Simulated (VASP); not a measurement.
Input of a VASP 6.6.1 run:

The input POSCAR:

```
Se
1.0
   -2.6916888553      2.6916888553      1.5544428206
    2.6916888553     -2.6916888553      1.5544428206
    2.6916888553      2.6916888553     -1.5544428206
Se
2
Direct
    0.0000000000      0.0000000000      0.0000000000
    0.7500000000      0.2500000000      0.5000000000
```

File INCAR.step1:

```
SYSTEM = Se
PREC = Accurate
ENCUT = 520
ISMEAR = 0
SIGMA = 0.1
LREAL = .False.
LASPH = .True.
NELM = 100
NBANDS = 13
GGA = PE
ALGO = Normal
EDIFF = 1E-4
LWAVE = .True.
LCHARG = .False.
```

The input INCAR.step2:

```
SYSTEM = Se
PREC = Accurate
ENCUT = 520
EDIFF = 1E-6
ISMEAR = 0
SIGMA = 0.1
LREAL = .False.
LASPH = .True.
NELM = 100
ALGO = Normal
ISIF = 2
LWAVE = .False.
LCHARG = .True.
METAGGA = R2SCAN
LMIXTAU = .True.
LELF = .True.
LVHAR = .True.
NBANDS = 13
ISTART = 1
```

File KPOINTS:

```
Automatic mesh
0
Gamma
  6 6 6
  0 0 0
```

Potentials or basis: VASP PAW PBE potentials, release 64 (Se).

Command:

```console
$ cat potpaw_PBE.64/Se/POTCAR > POTCAR
$ cp INCAR.step1 INCAR
$ mpirun -np 1 vasp_std > vasp.out
$ cp INCAR.step2 INCAR
$ mpirun -np 1 vasp_std > vasp.out
```

(1) Predict the band gap on the k mesh.

(2) What does it give for the pressure?

Results:

(1) zero (bands 6 and 7 overlap by 1.61 eV).

(2) -0.1 GPa.

Caveat: the k points lie up to 0.39 Å⁻¹ apart, too coarse for converged energies and pressures of a metal; the PAW data sets were made with another functional, which shifts forces and pressure a little.

The r2SCAN single point behind this (2 atoms in its input) took 2.2 min on one MPI rank of virtual AMD Turin. The host was shared, so the time is rough.
